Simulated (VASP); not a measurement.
## TaCuTe2: single point with PBE

TaCuTe2:

```
Ta Cu Te
1.0
     3.73631    0.00000    0.00000
    -1.86815    3.23574    0.00000
     0.00000    0.00000   14.38134
Ta Cu Te
2 2 4
Direct
  0.66667 0.33333 0.12587
  0.33333 0.66667 0.62587
  0.66667 0.33333 0.37587
  0.33333 0.66667 0.87587
  0.00000 0.00000 0.00000
  0.33333 0.66667 0.25174
  0.00000 0.00000 0.50000
  0.66667 0.33333 0.75174
```

```
Program                : VASP 6.6.1
Task                   : single point
Functional             : PBE
Potentials or basis    : VASP PAW PBE potentials, release 64 (Ta_pv, Cu, Te)
Cutoff                 : 600 eV
k mesh                 : 6 × 6 × 2
Occupations            : gaussian, width 0.1 eV
Spin                   : no spin polarisation
Dipole correction      : no
Further INCAR settings : ALGO = Normal; EDIFF = 1e-06; NBANDS = 44
```

The pressure is 1.2 GPa and the largest force is 0.639 eV/Å. The band gap on the k mesh is 0.02 eV.

Forces on the atoms (eV/Å):
```
Ta   0.000  0.000  0.639
Ta   0.000  0.000  0.639
Cu   0.000  0.000 -0.335
Cu   0.000  0.000 -0.335
Te   0.000  0.000 -0.619
Te   0.000  0.000  0.315
Te   0.000  0.000 -0.619
Te   0.000  0.000  0.315
```

Stress tensor (GPa, compression positive):
```
-0.09  0.00  0.00
 0.00 -0.09  0.00
 0.00  0.00  3.81
```

Levels at points of the mesh, in eV from the valence-band top:
```tsv
k point	band 31	band 32	band 33	band 34	band 35	band 36	band 37	band 38
(0.00, 0.00, 0.00)	-0.12	-0.01	-0.01	0.00	0.02	0.02	0.45	0.45
(0.50, 0.00, 0.00)	-1.80	-1.23	-0.79	-0.73	0.37	0.99	1.63	1.64
(0.00, 0.00, 0.50)	-0.03	-0.03	-0.03	-0.03	0.20	0.20	0.20	0.20
(0.50, 0.00, 0.50)	-1.20	-1.20	-1.00	-1.00	0.63	0.63	1.64	1.64
```

Wall time 3.9 min on 1 thread of Intel Xeon 8259CL, on a shared host, peak memory 0.39 GiB.

Caveat: the smearing spreads over this small gap; spin-orbit coupling is left out, which moves the levels of the heavy elements. A k mesh can miss the band edges.
